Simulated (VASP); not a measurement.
# Ag (I4/mmm) in VASP: notebook

Runs on Ag. Level: PBE. Tasks: single point.

All numbers are computed with VASP 6.6.1; they aren't measurements. Logs are shortened: lines on timing, memory, paths and dates and some standing lists are left out, and cuts for length are marked.

### Step 1. The cell of the first run

It takes space group I4/mmm (No. 139, tetragonal). The conventional cell has a = 3.317 Å, b = 3.317 Å, c = 4.147 Å, α = 90.00°, β = 90.00°, γ = 90.00°. Ag (site symmetry 4/mmm) has 14 Ag at 3.13 to 4.15 Å within 4.2 Å.

### Step 2. Single point, PBE (strain +0.1312 x Voigt [1, 1, 0, 0, 0, 0])

INCAR reads:

```
  PREC = Accurate
  ENCUT = 520
  EDIFF = 1E-7
  ISMEAR = 0
  SIGMA = 0.15
  LREAL = False
  LASPH = True
  NELM = 80
  ALGO = Fast
  ISIF = 2
  LWAVE = False
  LCHARG = False
  GGA = PE
  NBANDS = 12
```

KPOINTS reads:

```
regular mesh
0
Gamma
  24 24 24
```

POSCAR reads:

```
Ag
1.0
    0.0000000000      2.3456514547      2.0735956990
    2.3456514547      0.0000000000      2.0735956990
    2.3456514547      2.3456514547      0.0000000000
Ag
1
Direct
    0.0000000000      0.0000000000      0.0000000000
```

Potentials or basis: VASP PAW PBE potentials, release 64 (Ag).

Launch:

```console
cat potpaw_PBE.64/Ag/POTCAR > POTCAR
mpirun -np 1 vasp_std > vasp.out
```

OUTCAR:

```text
PREC = Accurate
   ENCUT = 520
   EDIFF = 1E-7
   ISMEAR = 0
   LREAL = False
   LASPH = True
   NELM = 80
   ISIF = 2
   GGA = PE

 ion  position               nearest neighbor table
   1  0.000  0.000  0.000-

  LATTYP: Found a body centered tetragonal cell.
 ALAT       =     3.3172520998
 C/A-ratio  =     1.2501887928

  Lattice vectors:

 A1 = (   0.0000000000,  -2.3456514547,  -2.0735956990)
 A2 = (   0.0000000000,   2.3456514547,  -2.0735956990)
 A3 = (   2.3456514547,   0.0000000000,   2.0735956990)

Analysis of symmetry for initial positions (statically):
=====================================================================
 Subroutine PRICEL returns:
 Original cell was already a primitive cell.

 Routine SETGRP: Setting up the symmetry group for a
 body centered tetragonal supercell.

 Subroutine GETGRP returns: Found 16 space group operations
 (whereof 16 operations were pure point group operations)
 out of a pool of 16 trial point group operations.

The static configuration has the point symmetry D_4h.

Analysis of symmetry for dynamics (positions and initial velocities):
=====================================================================
 Subroutine PRICEL returns:
 Original cell was already a primitive cell.

 Routine SETGRP: Setting up the symmetry group for a
 body centered tetragonal supercell.

 Subroutine GETGRP returns: Found 16 space group operations
 (whereof 16 operations were pure point group operations)
 out of a pool of 16 trial point group operations.

The dynamic configuration has the point symmetry D_4h.

 Subroutine INISYM returns: Found 16 space group operations
 (whereof 16 operations are pure point group operations),
 and found     1 'primitive' translations

----------------------------------------------------------------------------------------

                                     Primitive cell

  volume of cell :      22.8182

  direct lattice vectors                    reciprocal lattice vectors
     0.000000000  2.345651455  2.073595699    -0.213160399  0.213160399  0.241127043
     2.345651455  0.000000000  2.073595699     0.213160399 -0.213160399  0.241127043
     2.345651455  2.345651455  0.000000000     0.213160399  0.213160399 -0.241127043

  length of vectors
     3.130795405  3.130795405  3.317252100     0.386027152  0.386027152  0.386027152

  position of ions in fractional coordinates (direct lattice)
[... 83 lines left out ...]
   ISIF   =      2    stress and relaxation
   ISYM   =      2    0-nonsym 1-usesym 2-fastsym
   POTIM  = 0.5000    time-step for ionic-motion
   TEBEG  =    0.0;   TEEND  =   0.0 temperature during run
   PSTRESS=    0.0 pullay stress
   NELECT =      11.0000    total number of electrons
   NUPDOWN=      -1.0000    fix difference up-down
   EMIN   =  10.00;   EMAX   =-10.00  energy-range for DOS
   EFERMI =   0.00;   METHOD = LEGACY
   ISMEAR =     0;   SIGMA  =   0.15  broadening in eV -4-tet -1-fermi 0-gaus
   EFERMI_NEDOS =   21; number of points for ismear=-14 and -15
   IALGO  =     68    algorithm
   IMIX   =      4    mixing-type and parameters
     AMIX     =   0.40;   BMIX     =  1.00
     AMIX_MAG =   1.60;   BMIX_MAG =  1.00
  volume/ion in A,a.u.               =      22.82       153.98
  Fermi-wavevector in a.u.,A,eV,Ry     =   1.283646  2.425740 22.418971  1.647748
  Thomas-Fermi vector in A             =   2.415887
   LORBIT       =      0    0 simple, 1 ext, 2 COOP (PROOUT), +10 PAW based schemes
   GGA     = PE    functional components
   LHFCALC =     F    Hartree Fock is set to
   AEXX    =    0.0000 exact exchange contribution
   IVDW    =     0    specifies the selected vdW correction
   LEPSILON=     F    determine dielectric tensor
   LRPA    =     F    only Hartree local field effects (RPA)
 non-spin polarized calculation
 RMM-DIIS sequential band-by-band and
 Gauss-broadening in eV      SIGMA  =   0.15
  energy-cutoff  :      520.00
  volume of cell :       22.82
 maximum number of plane-waves:       632
   NGX = 11   NGY = 11   NGZ = 13

 number of electron      10.9999999 magnetization

 Free energy of the ion-electron system (eV)
  ---------------------------------------------------
  ext. energy  EPLUGINS =         0.00000000
  ---------------------------------------------------
  free energy    TOTEN  =        -2.48998651 eV

  energy without entropy =       -2.48687374  energy(sigma->0) =       -2.48843012

 E-fermi :   5.0498     XC(G=0): -10.5582

 val. band max:        5.0434026310   @ k =  -0.3333   0.2083   0.0833
 cond. band min:       5.0534941689   @ k =   0.5000   0.0417   0.2083
 fundamental gap:      0.0100915379
 Fermi energy:         5.0498115591

 k-point     1 :       0.0000    0.0000    0.0000
  band No.  band energies     occupation
      1      -0.8876      2.00000
      2       0.9014      2.00000
      3       0.9014      2.00000
      4       1.3245      2.00000
      5       1.3831      2.00000
      6       1.8088      2.00000
      7      20.3229      0.00000
      8      21.9429      0.00000
      9      21.9429      0.00000
     10      22.3844      0.00000
     11      25.7311      0.00000
     12      26.2675      0.00000
[... 331 lines left out ...]
 k-point    24 :       0.4583    0.0417    0.0000
  band No.  band energies     occupation
      1       0.1186      2.00000
      2       0.8228      2.00000
      3       1.2471      2.00000
      4       1.9010      2.00000
      5       2.1942      2.00000
      6       4.7986      1.98212
      7       8.0622      0.00000
      8      18.4855      0.00000
      9      18.5325      0.00000
     10      22.2307      0.00000
     11      23.3740      0.00000
     12      24.0622      0.00000

 [... further k-points ...]

------------------------ aborting loop because EDIFF is reached ----------------------------------------

  FORCE on cell =-STRESS in cart. coord.  units (eV):
  Direction    XX          YY          ZZ          XY          YZ          ZX
  --------------------------------------------------------------------------------------
  -------------------------------------------------------------------------------------
  Total       -1.5732433     -1.5732433     -1.4725730      0.0000000     -0.0000000      0.0000000
  in kB     -110.4651894   -110.4651894   -103.3966299      0.0000000     -0.0000000      0.0000000
  external PRESSURE =    -108.1090029 kB  Pullay stress =       0.0000000 kB

 VOLUME and BASIS-vectors are now :
 -----------------------------------------------------------------------------
  energy-cutoff  :      520.00
  volume of cell :       22.82
      direct lattice vectors                 reciprocal lattice vectors
     0.000000000  2.345651455  2.073595699    -0.213160399  0.213160399  0.241127043
     2.345651455  0.000000000  2.073595699     0.213160399 -0.213160399  0.241127043
     2.345651455  2.345651455  0.000000000     0.213160399  0.213160399 -0.241127043

 POSITION                                       TOTAL-FORCE (eV/Angst)
 -----------------------------------------------------------------------------------
      0.00000      0.00000      0.00000        -0.000000      0.000000      0.000000
 -----------------------------------------------------------------------------------
    total drift:                               -0.000000     -0.000000      0.000000

  FREE ENERGIE OF THE ION-ELECTRON SYSTEM (eV)
  ---------------------------------------------------
  free  energy   TOTEN  =        -2.4899865094 eV

  energy  without entropy=       -2.4868737377  energy(sigma->0) =       -2.48843012
```

Run time: 87 s. Hardware: 1 thread of Intel Xeon 6975P-C (Granite Rapids), shared host; peak memory 0.38 GiB.

Results:

| Item | Value |
| --- | --- |
| Free energy | -2.4900 eV |
| Pressure | -10.8 GPa |
| Band gap on the k mesh | zero (an odd number of electrons rules out a gap without spin polarisation) |

Caveat: the cell differs from its parent crystal (strain +0.1312 x Voigt [1, 1, 0, 0, 0, 0]); the cell stands under tension.

### Step 3. Single point, PBE (strain +0.1500 x Voigt [1, 1, 0, 0, 0, 0])

INCAR reads:

```
PREC = Accurate ; ENCUT = 520
EDIFF = 1E-6 ; ISMEAR = 0
SIGMA = 0.15 ; LREAL = False
LASPH = True ; NELM = 100
ALGO = Fast ; ISIF = 2
LWAVE = False ; LCHARG = True
GGA = PE ; LELF = True
LVHAR = True ; NBANDS = 12
```

KPOINTS is that of step 2.

POSCAR reads:

```
Ag
1.0
    0.0000000000      2.3846350538      2.0735956990
    2.3846350538      0.0000000000      2.0735956990
    2.3846350538      2.3846350538      0.0000000000
Ag
1
Direct
    0.0000000000      0.0000000000      0.0000000000
```

Potentials or basis: VASP PAW PBE potentials, release 64 (Ag).

Launch:

```console
cat potpaw_PBE.64/Ag/POTCAR > POTCAR
mpirun -np 1 vasp_std > vasp.out
```

It took 78 s on 1 thread of Intel Xeon 6975P-C (Granite Rapids), shared host; peak memory 0.38 GiB.

It converged, with:

| Item | Value |
| --- | --- |
| Free energy | -2.4367 eV |
| Pressure | -11.1 GPa |
| Band gap on the k mesh | zero (an odd number of electrons rules out a gap without spin polarisation) |

Stress tensor (GPa, compression positive):
```
-11.36   0.00   0.00
  0.00 -11.36   0.00
  0.00   0.00 -10.68
```

Levels at points of the mesh, in eV from the Fermi level:
```tsv
k point	band 2	band 3	band 4	band 5	band 6	band 7	band 8	band 9	band 10	band 11
(0.00, 0.00, 0.00)	-4.09	-4.09	-3.66	-3.64	-3.21	15.19	16.62	16.62	17.02	20.25
(0.50, 0.00, 0.00)	-4.21	-3.72	-3.07	-2.83	0.36	2.14	13.20	13.21	17.31	17.52
(0.50, 0.50, 0.00)	-4.79	-2.95	-2.82	-2.82	3.20	6.43	7.69	7.69	11.99	12.52
(0.50, 0.00, 0.50)	-4.76	-3.02	-3.01	-2.72	1.26	3.65	9.77	9.97	14.44	14.53
```

Caveat: the cell differs from its parent crystal (strain +0.1500 x Voigt [1, 1, 0, 0, 0, 0]); the cell stands under tension.
